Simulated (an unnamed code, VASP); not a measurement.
**One calculation of N, two programs**

```
CELL_PARAMETERS angstrom
4.16723 0.00000 0.00000
-2.08362 3.60893 0.00000
0.00000 0.00000 7.00600
ATOMIC_POSITIONS crystal
N 0.66667 0.33333 0.67107
N 0.66667 0.33333 0.82893
N 0.33333 0.66667 0.17107
N 0.33333 0.66667 0.32893
```

Alike in both runs: task single point; functional PBE-based screened hybrid with a share of 0.15 of exact exchange and HFSCREEN = 0.2; k mesh 4 × 4 × 2; occupations fermi-dirac, width 0.05 eV; no spin polarisation.

|  | VASP | unnamed code |
| --- | --- | --- |
| version | VASP 6.6.1 | unnamed code |
| potentials or method | VASP PAW PBE potentials, release 64 (N_h) | unnamed-code PAW |
| plane-wave cutoff (eV) | 1000 | 420 |
| valence electrons in the cell | 20 | 20 |

VASP gave:

| Quantity | Value |
| --- | --- |
| gap on the k mesh at the Fermi level (eV) | 8.56 |
| least direct gap on the mesh (eV) | 8.78 |
| rms of the force components (eV/Å) | 0.967 |

Q: Which values does the unnamed code return?

A: gap on the k mesh at the Fermi level (eV): 8.56; least direct gap on the mesh (eV): 8.78; rms of the force components (eV/Å): 1.015.

VASP's potentials were made for PBE, not for PBE-based screened hybrid. Atom by atom the forces differ by 0.048 eV/Å (rms over components). The functional is the same, so the differences come from potentials, cutoffs and numerics.

The k mesh is coarse, so the values compare programs but aren't converged.

Time and hardware:

|  | VASP | unnamed code |
| --- | --- | --- |
| wall time | not given | 11 s |
| run on | 1 core | 2 threads |
| processor | Intel Xeon Platinum 8259CL (Skylake/Cascade Lake) | Intel Xeon at 2.7 GHz |
| launch command | `mpirun -np 1 vasp_std > vasp.out` | `dft run input.yaml --threads 2 --pin off --max-ram 5632MiB --backend cpu --events-out ev --progress --plain --runs-dir out` |

Each time is that of a single run on a shared host, so it is rough. A run may also have computed things that aren't shown. The unnamed code was a development build. These times show the scale of the cost.
